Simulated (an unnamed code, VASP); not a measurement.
# BaRe2: VASP beside the unnamed code

```
Ba Re
1.0
     4.11243    0.00000    0.00000
    -2.05621    3.56147    0.00000
     0.00000    0.00000    5.34581
Ba Re
1 2
Direct
  0.00000 0.00000 0.00000
  0.33333 0.66667 0.50000
  0.66667 0.33333 0.50000
```

Alike in both runs: functional LDA; k mesh 5 × 5 × 5; occupations tetrahedron; no spin polarisation.

The unnamed code relaxed the structure, and its values are those at the end. VASP's run is a single point on that final structure, the one shown.

|  | VASP | unnamed code |
| --- | --- | --- |
| version | VASP 6.6.1 | unnamed code |
| potentials or method | VASP PAW LDA potentials, release 64 (Ba_sv, Re_sv_GW) | PAW plane waves |
| plane-wave cutoff (eV) | 560 | 500 |
| valence electrons in the cell | 40 | 40 |

|  | VASP | unnamed code | unnamed code less VASP |
| --- | --- | --- | --- |
| gap on the k mesh at the Fermi level (eV) | none | none | - |
| pressure (GPa) | 0.4 | 0.0 | -0.43 |

LDA's correlation is that of Perdew and Zunger in VASP and of Perdew and Wang (1992) in the unnamed code. A gap of «none» marks a metal or a gap that the smearing closes. The unnamed code's warnings: band table not solved further, forces under tetrahedra, structure snapped to symmetry, tetrahedron derivatives may miss energy slope.

Neither program's run includes spin-orbit coupling.

Time and hardware:

|  | VASP | unnamed code |
| --- | --- | --- |
| wall time | not given | 19 s |
| run on | 1 core | 1 thread |
| processor | Intel Xeon Platinum 8259CL (Skylake/Cascade Lake) | Intel Xeon 6975P-C (Granite Rapids) |
| launch command | `mpirun -np 1 vasp_std > vasp.out` | `dft run input.yaml --threads 1 --pin off --max-ram 2560MiB --backend cpu --events-out ev --progress --plain --runs-dir out` |

Each run was timed once on a shared host, so it is rough. The unnamed code's time covers its whole relaxation, of 15 steps. The unnamed code was a development build. These times show the scale of the cost.
